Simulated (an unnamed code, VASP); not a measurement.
## Ca in VASP and in the unnamed code

File INCAR:

```
SYSTEM = Ca
  PREC = Accurate
  ENCUT = 600
  EDIFF = 1E-6
  ISMEAR = 0
  SIGMA = 0.1
  LREAL = .False.
  LASPH = .True.
  NELM = 100
  ALGO = Normal
  ISIF = 3
  LWAVE = .False.
  LCHARG = .False.
  GGA = CA
  IBRION = 2
  NSW = 100
  EDIFFG = -0.002
```

The input KPOINTS:

```
Automatic mesh
0
Gamma
  14 14 14
  0 0 0
```

File POSCAR:

```
Ca
1.0
    0.0000000000      2.8005000000      2.8005000000
    2.8005000000      0.0000000000      2.8005000000
    2.8005000000      2.8005000000      0.0000000000
Ca
1
Direct
    0.0000000000      0.0000000000      0.0000000000
```

Input for the unnamed code:

```yaml
crystal:
  lattice:
    - [0.0, 2.8005, 2.8005]
    - [2.8005, 0.0, 2.8005]
    - [2.8005, 2.8005, 0.0]
  atoms:
    - { symbol: Ca, position: [0.0, 0.0, 0.0] }
basis:
  ecutwfc: 420
kpoints:
  mp_grid: { grid: [14, 14, 14] }
hamiltonian:
  xc: lda
  pseudopotentials: { kind: paw, paw: { folder: soft_1 } }
scf:
  occupations: { method: gaussian, width: 0.1 }
output:
  forces: true
  stress: true
  eigenvalues: true
  write_density: true
  write_potential: true
  elf: true
  volumetric_format: npy
relax:
  adjacent_minimum: "off"
  f_tol: 0.002
  max_steps: 80
  cell: { stress_tol: 0.02 }
```

Alike in both runs: task relaxation of cell and atoms; functional LDA; k mesh 14 × 14 × 14; occupations gaussian, width 0.1 eV; no spin polarisation.

```csv
,VASP,unnamed code
version,VASP 6.6.1,unnamed code
potentials or method,"VASP PAW LDA potentials, release 64 (Ca_sv), cutoff 600 eV","scalar-relativistic, plane waves, PAW"
valence electrons in the cell,10,10
```

|  | VASP | unnamed code | unnamed code less VASP |
| --- | --- | --- | --- |
| gap on the k mesh at the Fermi level, each at its own relaxed structure (eV) | none | none | - |
| relaxed volume (Å³/atom) | 38.05 | 38.02 | -0.037 |
| relaxed cell length with the largest relative difference (Å) | 3.775 | 3.774 | -0.0012 |

LDA's correlation is that of Perdew and Zunger in VASP and of Perdew and Wang (1992) in the unnamed code. A gap of «none» marks a metal or a gap that the smearing closes.

Cost of the runs:

|  | VASP | unnamed code |
| --- | --- | --- |
| wall time | not given | 3.5 s |
| run on | 1 core | 4 threads |
| processor | Intel Xeon Platinum 8559C (Emerald Rapids) | Arm Neoverse V2 |
| launch command | `mpirun -np 1 vasp_std > vasp.out` | `dft run input.yaml --threads 4 --pin off --max-ram 10240MiB --backend cpu --events-out ev --progress --plain --runs-dir out` |

Each time is that of a single run on a host shared with other jobs, which can slow it. The unnamed code's time covers its whole relaxation, of 5 steps. The unnamed code was a development build.
